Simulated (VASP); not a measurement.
# W in VASP: further runs

The runs below take W through electric field gradients, with PBE.

Program: VASP 6.6.1. These are calculated values, not measurements. Logs are shortened: lines on timing, memory, paths and dates and some standing lists are left out, and cuts for length are marked.

**1. The cell of the first run**

It takes space group Im-3m (No. 229, cubic). The conventional cell has a = 3.226 Å, b = 3.226 Å, c = 3.226 Å, α = 90.00°, β = 90.00°, γ = 90.00°. W (site symmetry m-3m) has 14 W at 2.79 to 3.23 Å within 3.7 Å.

**2. Electric field gradients, PBE (volume scaled by 1.04)**

File INCAR:

```
PREC = Accurate
ENCUT = 520
EDIFF = 1E-8
ISMEAR = -1
SIGMA = 0.08
LREAL = False
LASPH = True
NELM = 60
ALGO = Normal
ISIF = 2
LWAVE = False
LCHARG = False
GGA = PE
LEFG = True
NBANDS = 13
```

File KPOINTS:

```
Automatic mesh
0
Gamma
  14 14 14
```

File POSCAR:

```
W
1.0
   -1.6132245933      1.6132245933      1.6132245933
    1.6132245933     -1.6132245933      1.6132245933
    1.6132245933      1.6132245933     -1.6132245933
W
1
Direct
    0.0000000000      0.0000000000      0.0000000000
```

Potentials or basis: VASP PAW PBE potentials, release 64 (W_sv).

The run is started by

```sh
cat potpaw_PBE.64/W_sv/POTCAR > POTCAR
mpirun -np 1 vasp_std > vasp.out
```

OUTCAR:

```text
PREC = Accurate
   ENCUT = 520
   EDIFF = 1E-8
   ISMEAR = -1
   LREAL = False
   LASPH = True
   NELM = 60
   ISIF = 2
   GGA = PE

 ion  position               nearest neighbor table
   1  0.000  0.000  0.000-

  LATTYP: Found a body centered cubic cell.
 ALAT       =     3.2264491866

  Lattice vectors:

 A1 = (  -1.6132245933,   1.6132245933,   1.6132245933)
 A2 = (   1.6132245933,  -1.6132245933,   1.6132245933)
 A3 = (   1.6132245933,   1.6132245933,  -1.6132245933)

Analysis of symmetry for initial positions (statically):
=====================================================================
 Subroutine PRICEL returns:
 Original cell was already a primitive cell.

 Routine SETGRP: Setting up the symmetry group for a
 body centered cubic supercell.

 Subroutine GETGRP returns: Found 48 space group operations
 (whereof 48 operations were pure point group operations)
 out of a pool of 48 trial point group operations.

The static configuration has the point symmetry O_h .

Analysis of symmetry for dynamics (positions and initial velocities):
=====================================================================
 Subroutine PRICEL returns:
 Original cell was already a primitive cell.

 Routine SETGRP: Setting up the symmetry group for a
 body centered cubic supercell.

 Subroutine GETGRP returns: Found 48 space group operations
 (whereof 48 operations were pure point group operations)
 out of a pool of 48 trial point group operations.

The dynamic configuration has the point symmetry O_h .

 Subroutine INISYM returns: Found 48 space group operations
 (whereof 48 operations are pure point group operations),
 and found     1 'primitive' translations

----------------------------------------------------------------------------------------

                                     Primitive cell

  volume of cell :      16.7936

  direct lattice vectors                    reciprocal lattice vectors
    -1.613224593  1.613224593  1.613224593     0.000000000  0.309938245  0.309938245
     1.613224593 -1.613224593  1.613224593     0.309938245  0.000000000  0.309938245
     1.613224593  1.613224593 -1.613224593     0.309938245  0.309938245  0.000000000

  length of vectors
     2.794186960  2.794186960  2.794186960     0.438318870  0.438318870  0.438318870

  position of ions in fractional coordinates (direct lattice)
     0.000000000  0.000000000  0.000000000

  ion indices of the primitive-cell ions
   primitive index   ion index
                 1           1

----------------------------------------------------------------------------------------

 KPOINTS: Automatic mesh

Automatic generation of k-mesh.
 Grid dimensions read from file:
 generate k-points for:   14   14   14

 Generating k-lattice:

  Cartesian coordinates                     Fractional coordinates (reciprocal lattice)
     0.000000000  0.022138446  0.022138446     0.071428571  0.000000000  0.000000000
     0.022138446  0.000000000  0.022138446     0.000000000  0.071428571  0.000000000
     0.022138446  0.022138446  0.000000000     0.000000000  0.000000000  0.071428571

  Length of vectors
     0.031308491  0.031308491  0.031308491

  Shift w.r.t. Gamma in fractional coordinates (k-lattice)
     0.000000000  0.000000000  0.000000000

 Subroutine IBZKPT returns following result:
 ===========================================

 Found    104 irreducible k-points:

 Following reciprocal coordinates:
            Coordinates               Weight
  0.000000  0.000000  0.000000      1.000000
  0.071429  0.000000  0.000000     12.000000
  0.142857  0.000000  0.000000     12.000000
  0.214286  0.000000  0.000000     12.000000
  0.285714  0.000000  0.000000     12.000000
  0.357143  0.000000  0.000000     12.000000
[... 16 lines left out ...]
  0.285714  0.285714  0.000000     24.000000
  0.357143  0.285714  0.000000     24.000000
 [... further k-points ...]
   k-points           NKPTS =    104   k-points in BZ     NKDIM =    104   number of bands    NBANDS=     13
   number of dos      NEDOS =    301   number of ions     NIONS =      1
   total plane-waves  NPLWV =  13824
   dimension x,y,z NGX =    24 NGY =   24 NGZ =   24
   dimension x,y,z NGXF=    48 NGYF=   48 NGZF=   48
   ions per type =               1
   NGX,Y,Z   is equivalent  to a cutoff of  14.28, 14.28, 14.28 a.u.
   NGXF,Y,Z  is equivalent  to a cutoff of  28.56, 28.56, 28.56 a.u.
 SYSTEM =  unknown system
   PREC   = accura    normal or accurate (medium, high low for compatibility)
   ISTART =      0    job   : 0-new  1-cont  2-samecut
   ICHARG =      2    charge: 1-file 2-atom 10-const
   ISPIN  =      1    spin polarized calculation?
   LNONCOLLINEAR =      F non collinear calculations
   LSORBIT =      F    spin-orbit coupling
   LASPH  =      T    aspherical Exc in radial PAW
   ENCUT  =  520.0 eV  38.22 Ry    6.18 a.u.   5.20  5.20  5.20*2*pi/ulx,y,z
   NELM   =     60;   NELMIN=  2; NELMDL= -5     # of ELM steps
   EDIFF  = 0.1E-07   stopping-criterion for ELM
   LREAL  =      F    real-space projection
   EDIFFG = 0.1E-06   stopping-criterion for IOM
   NSW    =      0    number of steps for IOM
   IBRION =     -1    ionic relax: 0-MD 1-quasi-New 2-CG
   NFREE  =      0    steps in history (QN), initial steepest desc. (CG)
   ISIF   =      2    stress and relaxation
   ISYM   =      2    0-nonsym 1-usesym 2-fastsym
   POTIM  = 0.5000    time-step for ionic-motion
   TEBEG  =    0.0;   TEEND  =   0.0 temperature during run
   PSTRESS=    0.0 pullay stress
   NELECT =      14.0000    total number of electrons
   NUPDOWN=      -1.0000    fix difference up-down
   EMIN   =  10.00;   EMAX   =-10.00  energy-range for DOS
   EFERMI =   0.00;   METHOD = LEGACY
   ISMEAR =    -1;   SIGMA  =   0.08  broadening in eV -4-tet -1-fermi 0-gaus
   EFERMI_NEDOS =   21; number of points for ismear=-14 and -15
   IALGO  =     38    algorithm
   IMIX   =      4    mixing-type and parameters
     AMIX     =   0.40;   BMIX     =  1.00
     AMIX_MAG =   1.60;   BMIX_MAG =  1.00
  volume/ion in A,a.u.               =      16.79       113.33
  Fermi-wavevector in a.u.,A,eV,Ry     =   1.540764  2.911621 32.299585  2.373952
  Thomas-Fermi vector in A             =   2.646805
   LORBIT       =      0    0 simple, 1 ext, 2 COOP (PROOUT), +10 PAW based schemes
   GGA     = PE    functional components
[... 5 lines left out ...]
 non-spin polarized calculation
  energy-cutoff  :      520.00
  volume of cell :       16.79
 maximum number of plane-waves:       466
 NGX is ok and might be reduce to    24
   NGX = 11   NGY = 11   NGZ = 11

 number of electron      13.9999999 magnetization

 Free energy of the ion-electron system (eV)
  ---------------------------------------------------
  ext. energy  EPLUGINS =         0.00000000
  ---------------------------------------------------
  free energy    TOTEN  =       -12.93341829 eV

  energy without entropy =      -12.92151639  energy(sigma->0) =      -12.92746734

 E-fermi :  10.6744     XC(G=0): -13.3182

 val. band max:       10.6426182956   @ k =   0.5000   0.5000   0.2143
 cond. band min:      10.7017409178   @ k =  -0.4286   0.5000   0.2857
 fundamental gap:      0.0591226222
 Fermi energy:        10.6743688222

 k-point     1 :       0.0000    0.0000    0.0000
  band No.  band energies     occupation
      1     -63.6486      2.00000
      2     -27.2867      2.00000
      3     -27.2867      2.00000
      4     -27.2867      2.00000
      5       1.3120      2.00000
      6       9.4833      2.00000
      7       9.4833      2.00000
      8       9.4833      2.00000
      9      12.7456      0.00000
     10      12.7456      0.00000
     11      25.0090      0.00000
     12      25.0090      0.00000
     13      25.0090      0.00000

 k-point     2 :       0.0714    0.0000    0.0000
  band No.  band energies     occupation
      1     -63.6435      2.00000
      2     -27.3429      2.00000
      3     -27.3045      2.00000
      4     -27.2868      2.00000
      5       1.5418      2.00000
      6       9.3467      2.00000
      7       9.4506      2.00000
      8       9.7037      1.99999
      9      12.5376      0.00000
     10      12.7484      0.00000
     11      25.1965      0.00000
[... 339 lines left out ...]
 k-point    24 :       0.3571    0.2857    0.0000
  band No.  band energies     occupation
      1     -63.5329      2.00000
      2     -28.1018      2.00000
      3     -27.9401      2.00000
      4     -27.4197      2.00000
      5       6.4527      2.00000
      6       7.7880      2.00000
      7       8.4181      2.00000
      8      12.9317      0.00000
      9      13.4725      0.00000
     10      18.3455      0.00000
     11      20.1406      0.00000
     12      22.1337      0.00000
     13      27.0712      0.00000

 [... further k-points ...]
[... 5 lines left out ...]
  --------------------------------------------------------------------------------------
  -------------------------------------------------------------------------------------
  Total       -1.1085304     -1.1085304     -1.1085304     -0.0000000      0.0000000     -0.0000000
  in kB     -105.7581170   -105.7581170   -105.7581170     -0.0000000      0.0000000     -0.0000000
  external PRESSURE =    -105.7581170 kB  Pullay stress =       0.0000000 kB

 VOLUME and BASIS-vectors are now :
 -----------------------------------------------------------------------------
  energy-cutoff  :      520.00
  volume of cell :       16.79
      direct lattice vectors                 reciprocal lattice vectors
    -1.613224593  1.613224593  1.613224593     0.000000000  0.309938245  0.309938245
     1.613224593 -1.613224593  1.613224593     0.309938245  0.000000000  0.309938245
     1.613224593  1.613224593 -1.613224593     0.309938245  0.309938245  0.000000000

 POSITION                                       TOTAL-FORCE (eV/Angst)
 -----------------------------------------------------------------------------------
      0.00000      0.00000      0.00000        -0.000000     -0.000000      0.000000
 -----------------------------------------------------------------------------------
    total drift:                                0.000000      0.000000     -0.000000

  FREE ENERGIE OF THE ION-ELECTRON SYSTEM (eV)
  ---------------------------------------------------
  free  energy   TOTEN  =       -12.9334182903 eV

  energy  without entropy=      -12.9215163939  energy(sigma->0) =      -12.92746734

 Electric field gradients (V/A^2)
---------------------------------------------------------------------
 ion       V_xx      V_yy      V_zz      V_xy      V_xz      V_yz
---------------------------------------------------------------------
   1      -0.000     0.000    -0.000    -0.000    -0.000    -0.000
---------------------------------------------------------------------

 Electric field gradients after diagonalization (V/A^2)
 (convention: |V_zz| > |V_xx| > |V_yy|)
----------------------------------------------------------------------
 ion       V_xx      V_yy      V_zz     asymmetry (V_yy - V_xx)/ V_zz
----------------------------------------------------------------------
   1       0.000     0.000    -0.001       0.000
----------------------------------------------------------------------

           NMR quadrupolar parameters

 Cq : quadrupolar parameter    Cq=e*Q*V_zz/h
 eta: asymmetry parameters     (V_yy - V_xx)/ V_zz
 Q  : nuclear electric quadrupole moment in mb (millibarn)
----------------------------------------------------------------------
 ion       Cq(MHz)       eta       Q (mb)
----------------------------------------------------------------------
   1      -0.000       0.000       1.000
----------------------------------------------------------------------
```

Wall time 12 s (1 thread of Intel Xeon Platinum 8488C (Sapphire Rapids), shared host); peak memory 0.15 GiB.

What came out:

```yaml
Free_energy: -12.9334 eV
Pressure: -10.6 GPa
Band_gap_on_the_k_mesh: zero (band 7 reaches 15.38 eV, above the bottom of band 8 at 9.48 eV)
```

Caveat: the cell differs from its parent crystal (volume scaled by 1.04); without QUAD_EFG the Cq values of the log hold for a quadrupole moment of 1 mb, not for the nuclei; spin-orbit coupling is left out, which moves the levels of the heavy elements.

**3. Electric field gradients, PBE**

This run uses another cell than the first one, of 16.15 Å³/atom, 0.962 times its volume.

File INCAR:

```
SYSTEM = W
PREC = Accurate ; ENCUT = 520
EDIFF = 1E-8 ; ISMEAR = -1
SIGMA = 0.08 ; LREAL = .FALSE.
LASPH = .TRUE. ; NELM = 100
ALGO = Normal ; ISIF = 2
LWAVE = .FALSE. ; LCHARG = .FALSE.
GGA = PE ; LEFG = .TRUE.
NBANDS = 13
```

File KPOINTS:

```
Automatic mesh
0
G
  14 14 14
  0 0 0
```

File POSCAR:

```
W
1.0
   -1.5922712528      1.5922712528      1.5922712528
    1.5922712528     -1.5922712528      1.5922712528
    1.5922712528      1.5922712528     -1.5922712528
W
1
Direct
    0.0000000000      0.0000000000      0.0000000000
```

Potentials or basis: VASP PAW PBE potentials, release 64 (W_sv).

The run is started by

```sh
cat potpaw_PBE.64/W_sv/POTCAR > POTCAR
mpirun -np 1 vasp_std > vasp.out
```

OUTCAR:

```text
SYSTEM = W
   PREC = Accurate
   ENCUT = 520
   EDIFF = 1E-8
   ISMEAR = -1
   LREAL = .FALSE.
   LASPH = .TRUE.
   NELM = 100
   ISIF = 2
   GGA = PE

 ion  position               nearest neighbor table
   1  0.000  0.000  0.000-

  LATTYP: Found a body centered cubic cell.
 ALAT       =     3.1845425056

  Lattice vectors:

 A1 = (  -1.5922712528,   1.5922712528,   1.5922712528)
 A2 = (   1.5922712528,  -1.5922712528,   1.5922712528)
 A3 = (   1.5922712528,   1.5922712528,  -1.5922712528)

Analysis of symmetry for initial positions (statically):
=====================================================================
 Subroutine PRICEL returns:
 Original cell was already a primitive cell.

 Routine SETGRP: Setting up the symmetry group for a
 body centered cubic supercell.

[... 565 lines left out ...]
  external PRESSURE =       5.0266896 kB  Pullay stress =       0.0000000 kB

 VOLUME and BASIS-vectors are now :
 -----------------------------------------------------------------------------
  energy-cutoff  :      520.00
  volume of cell :       16.15
      direct lattice vectors                 reciprocal lattice vectors
    -1.592271253  1.592271253  1.592271253     0.000000000  0.314016848  0.314016848
     1.592271253 -1.592271253  1.592271253     0.314016848  0.000000000  0.314016848
     1.592271253  1.592271253 -1.592271253     0.314016848  0.314016848  0.000000000

 POSITION                                       TOTAL-FORCE (eV/Angst)
 -----------------------------------------------------------------------------------
      0.00000      0.00000      0.00000         0.000000      0.000000      0.000000
 -----------------------------------------------------------------------------------
    total drift:                                0.000000      0.000000      0.000000

  FREE ENERGIE OF THE ION-ELECTRON SYSTEM (eV)
  ---------------------------------------------------
  free  energy   TOTEN  =       -12.9541270639 eV

  energy  without entropy=      -12.9413586869  energy(sigma->0) =      -12.94774288

 Electric field gradients (V/A^2)
---------------------------------------------------------------------
 ion       V_xx      V_yy      V_zz      V_xy      V_xz      V_yz
---------------------------------------------------------------------
   1      -0.000    -0.000    -0.000    -0.000    -0.000    -0.000
---------------------------------------------------------------------

 Electric field gradients after diagonalization (V/A^2)
 (convention: |V_zz| > |V_xx| > |V_yy|)
----------------------------------------------------------------------
 ion       V_xx      V_yy      V_zz     asymmetry (V_yy - V_xx)/ V_zz
----------------------------------------------------------------------
   1       0.000     0.000    -0.000       0.000
----------------------------------------------------------------------

           NMR quadrupolar parameters

 Cq : quadrupolar parameter    Cq=e*Q*V_zz/h
 eta: asymmetry parameters     (V_yy - V_xx)/ V_zz
 Q  : nuclear electric quadrupole moment in mb (millibarn)
----------------------------------------------------------------------
 ion       Cq(MHz)       eta       Q (mb)
----------------------------------------------------------------------
   1      -0.000       0.000       1.000
----------------------------------------------------------------------
```

OSZICAR:

```text
N       E                     dE             d eps       ncg     rms          rms(c)
DAV:   1     0.846428887389E+02    0.84643E+02   -0.76196E+03  2720   0.124E+03
DAV:   2    -0.119171628411E+02   -0.96560E+02   -0.92778E+02  3104   0.317E+02
DAV:   3    -0.135834039523E+02   -0.16662E+01   -0.16617E+01  2924   0.401E+01
DAV:   4    -0.135900616381E+02   -0.66577E-02   -0.66575E-02  3019   0.283E+00
DAV:   5    -0.135901178907E+02   -0.56253E-04   -0.56252E-04  2944   0.245E-01    0.202E+01
DAV:   6    -0.130893506781E+02    0.50077E+00   -0.42425E-01  2799   0.869E+00    0.798E+00
DAV:   7    -0.129582670612E+02    0.13108E+00   -0.22276E-01  2979   0.598E+00    0.698E-01
DAV:   8    -0.129541532557E+02    0.41138E-02   -0.42860E-03  2764   0.846E-01    0.791E-02
DAV:   9    -0.129541330052E+02    0.20250E-04   -0.10129E-04  3044   0.124E-01    0.453E-02
DAV:  10    -0.129541265528E+02    0.64524E-05   -0.13288E-05  2899   0.504E-02    0.723E-03
DAV:  11    -0.129541272677E+02   -0.71490E-06   -0.27142E-07  2859   0.610E-03    0.541E-04
DAV:  12    -0.129541270683E+02    0.19938E-06   -0.49819E-09  2082   0.895E-04    0.989E-05
DAV:  13    -0.129541270553E+02    0.13009E-07   -0.40577E-10  1507   0.281E-04    0.437E-05
DAV:  14    -0.129541270639E+02   -0.85465E-08   -0.60666E-11  1442   0.107E-04
   1 F= -.12954127E+02 E0= -.12947743E+02  d E =-.127684E-01
```

Wall time 8.6 s (1 thread of Intel Xeon 6975P-C (Granite Rapids), shared host); peak memory 0.15 GiB.

Results:

```yaml
Free_energy: -12.9541 eV
Pressure: 0.5 GPa
Band_gap_on_the_k_mesh: zero (band 7 reaches 16.20 eV, above the bottom of band 8 at 9.97 eV)
```

Levels at points of the mesh, in eV from the Fermi level:
```csv
k point,band 3,band 4,band 5,band 6,band 7,band 8,band 9,band 10,band 11,band 12
"(0.00, 0.00, 0.00)",-37.87,-37.87,-9.60,-1.27,-1.27,-1.27,2.15,2.15,14.41,14.41
"(0.50, 0.00, 0.00)",-38.27,-37.88,-6.22,-3.55,0.55,2.03,2.99,5.91,10.71,11.37
"(0.50, 0.50, 0.50)",-38.72,-38.72,-5.75,-5.75,4.96,4.96,4.96,8.03,8.03,8.03
```

Caveat: without QUAD_EFG the Cq values of the log hold for a quadrupole moment of 1 mb, not for the nuclei; spin-orbit coupling is left out, which moves the levels of the heavy elements.

(Continued in part 2 of 2.)
